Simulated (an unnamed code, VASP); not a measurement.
One calculation of MgSnP2, two programs

POSCAR

```
MgSnP2
1.0
    4.0847604008      0.0000000000      0.0000000000
    0.0000000000      4.0847604008      0.0000000000
    0.0000000000      0.0000000000      6.0426831029
Mg P Sn
1 2 1
Direct
    0.0000000000      0.0000000000      0.0000000000
    0.0000000000      0.5000000000      0.2495428726
    0.5000000000      0.0000000000      0.7504571274
    0.5000000000      0.5000000000      0.5000000000
```

INCAR.step1

```
PREC = Accurate
ENCUT = 520
ISMEAR = 0
SIGMA = 0.01
LREAL = F
LASPH = T
NELM = 100
NBANDS = 21
GGA = PE
ALGO = Normal
EDIFF = 1E-4
LWAVE = T
LCHARG = F
```

Contents of INCAR.step2:

```
PREC = Accurate
ENCUT = 520
EDIFF = 1E-6
ISMEAR = 0
SIGMA = 0.01
LREAL = F
LASPH = T
NELM = 100
ALGO = Normal
ISIF = 2
LWAVE = F
LCHARG = F
METAGGA = R2SCAN
LMIXTAU = T
NBANDS = 21
ISTART = 1
```

The input KPOINTS:

```
regular mesh
0
Gamma
  6 6 4
```

Input for the unnamed code:

```yaml
crystal:
  lattice:
    - [4.0847604008, 0.0, 0.0]
    - [0.0, 4.0847604008, 0.0]
    - [0.0, 0.0, 6.0426831029]
  atoms:
    - { symbol: Mg, position: [0.0, 0.0, 0.0] }
    - { symbol: P, position: [0.0, 0.5, 0.2495428726] }
    - { symbol: Sn, position: [0.5, 0.5, 0.5] }
    - { symbol: P, position: [0.5, 0.0, 0.7504571274] }
kpoints:
  mp_grid: { grid: [6, 6, 4] }
  band_path:
    path:
      - [0.0, 0.0, 0.0]
      - [0.0, 0.5, 0.0]
      - [0.5, 0.5, 0.0]
      - [0.0, 0.0, 0.5]
      - [0.0, 0.5, 0.5]
      - [0.5, 0.5, 0.5]
    npoints: 1
hamiltonian:
  xc: r2scan
scf:
  occupations: { method: fixed }
  n_extra_bands: 5
output:
  forces: true
  stress: true
  eigenvalues: true
```

Change from the starting cell: uniaxial z strain +1.2%.

Alike in both runs: task single point; functional r2SCAN; k mesh 6 × 6 × 4; no spin polarisation.

```csv
,VASP,unnamed code
version,VASP 6.6.1,unnamed code
potentials or method,"VASP PAW PBE potentials, release 64 (Mg, P, Sn_d)","plane waves, PAW"
plane-wave cutoff (eV),520,500
occupations,"gaussian, width 0.01 eV",fixed
valence electrons in the cell,26,34
```

The unnamed code gave:

| Item | Value |
| --- | --- |
| gap on the k mesh at the Fermi level (eV) | 0.94 |
| pressure (GPa) | -0.8 |

Problem. What did VASP give for the same quantities?

Solution. gap on the k mesh at the Fermi level (eV): 0.94; pressure (GPa): -1.0.

VASP's potentials were made for PBE, not for r2SCAN. VASP's potentials hold 26 valence electrons a cell and the unnamed code's 34, so a difference there can come from the potentials and not from the codes.
